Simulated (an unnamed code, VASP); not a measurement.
**HfN: VASP beside the unnamed code**

File INCAR:

```
SYSTEM = HfN
  PREC = Accurate
  ENCUT = 520
  EDIFF = 1E-7
  ISMEAR = 1
  SIGMA = 0.2
  LREAL = .FALSE.
  LASPH = .TRUE.
  NELM = 80
  ALGO = Normal
  ISIF = 2
  LWAVE = .FALSE.
  LCHARG = .FALSE.
  GGA = PE
  NBANDS = 14
```

File KPOINTS:

```
regular mesh
0
G
  18 18 18
  0 0 0
```

The input POSCAR:

```
HfN
1.0
    0.0000000000      2.2590000000      2.2590000000
    2.2590000000      0.0000000000      2.2590000000
    2.2590000000      2.2590000000      0.0000000000
Hf N
1 1
Direct
   -0.0221336875     -0.0221336875     -0.0091680735
    0.5000000000      0.5000000000      0.5000000000
```

Input for the unnamed code:

```yaml
crystal:
  lattice:
    - [0.0, 2.259, 2.259]
    - [2.259, 0.0, 2.259]
    - [2.259, 2.259, 0.0]
  atoms:
    - { symbol: Hf, position: [-0.0221336875, -0.0221336875, -0.0091680735] }
    - { symbol: "N", position: [0.5, 0.5, 0.5] }
basis:
  ecutwfc: 420
kpoints:
  mp_grid: { grid: [18, 18, 18] }
hamiltonian:
  xc: pbe
scf:
  occupations: { method: cold, width: 0.2 }
output:
  forces: true
  stress: true
  eigenvalues: true
```

Alike in both runs: task single point; functional PBE; k mesh 18 × 18 × 18; no spin polarisation.

|  | VASP | unnamed code |
| --- | --- | --- |
| version | VASP 6.6.1 | unnamed code |
| potentials or method | VASP PAW PBE potentials, release 64 (Hf_pv, N) | scalar-relativistic, plane waves, PAW |
| plane-wave cutoff (eV) | 520 | 420 |
| occupations | methfessel-paxton of order 1, width 0.2 eV | cold, width 0.2 eV |
| valence electrons in the cell | 15 | 31 |

The unnamed code gave:

- gap on the k mesh at the Fermi level (eV): none
- pressure (GPa): 8.0
- traceless stress, the component that is largest in VASP (GPa): 1.26
- rms of the force components (eV/Å): 0.945

**Question.** Estimate VASP's values.

**Answer.** gap on the k mesh at the Fermi level (eV): none; pressure (GPa): 5.7; traceless stress, the component that is largest in VASP (GPa): 1.25; rms of the force components (eV/Å): 0.946.

Atom by atom the forces differ by 0.001 eV/Å (rms over components). A gap of «none» marks a metal or a gap that the smearing closes. VASP's potentials hold 15 valence electrons a cell and the unnamed code's 31, so a difference there can come from the potentials and not from the codes.

Spin-orbit coupling is off throughout.

Time and hardware:

- unnamed code: 29 s of wall time on 1 thread of an Intel Xeon 6975P-C (Granite Rapids), started by `dft run input.yaml --threads 1 --pin off --max-ram 2560MiB --backend cpu --events-out ev --progress --plain --runs-dir out`.

Each run was timed once on a shared host, so it is rough. A time includes anything else that the run computed. The unnamed code was a development build.
